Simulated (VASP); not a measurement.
The system is MgH2.

```
Mg H
1.0
     3.44892    0.00000    0.00000
    -1.72446    2.98685    0.00000
     0.00000    0.00000    5.34583
Mg H
1 2
Cartesian
  0.0000 0.0000 0.0000
  0.0000 1.9912 1.3365
  1.7245 0.9956 4.0094
```

This cell differs from its parent crystal: atoms taken out.

| Item | Value |
| --- | --- |
| Program | VASP 6.6.1 |
| Task | relaxation of cell and atoms |
| Functional | PBE |
| Potentials or basis | VASP PAW PBE potentials, release 64 (Mg, H) |
| Cutoff | 600 eV |
| k mesh | 6 × 6 × 4 |
| Occupations | gaussian, width 0.1 eV |
| Spin | no spin polarisation |

At the start: pressure -10.2 GPa; volume 18.36 Å³/atom.

Where does the relaxation end?

Over 10 steps the energy falls by 396.4 meV/atom and the volume is 11.78 Å³/atom (-35.8 %); space group P-3m1 (No. 164, to 0.1 Å) before and after.

Step by step:
```tsv
step	energy change (eV)	largest force (eV/Å)	pressure (GPa)	volume (Å³)
1	0.0000	1.2822	-10.24	55.07
2	-0.6720	1.0331	-8.64	46.24
3	-1.1410	0.4591	-2.10	36.80
4	-1.1586	0.1727	2.11	33.96
5	-1.1628	0.2615	0.75	34.76
6	-1.1620	0.2242	1.31	34.42
7	-1.1785	0.1369	1.02	34.64
8	-1.1880	0.0188	0.49	35.04
9	-1.1883	0.0018	0.56	34.99
10	-1.1892	0.0299	0.14	35.35
```

Final structure:
```xyz
3
Lattice="3.0142 0.0000 0.0000 -1.5071 2.6104 0.0000 0.0000 0.0000 4.4923" Properties=species:S:1:pos:R:3 pbc="T T T"
Mg    0.0000    0.0000    0.0000
H     0.0000    1.7403    0.9363
H     1.5071    0.8701    3.5560
```

Caveat: the cell differs from its parent crystal (atoms taken out); the volume moved by over 15 % at a fixed basis, so the end points are rough.

The PBE cell relaxation behind this (3 atoms in its input) took 1.9 min (wall time) on one MPI rank of Intel Xeon 8481C. Launch command: `mpirun -np 1 vasp_std > vasp.out`. The host was shared, so the time is rough.
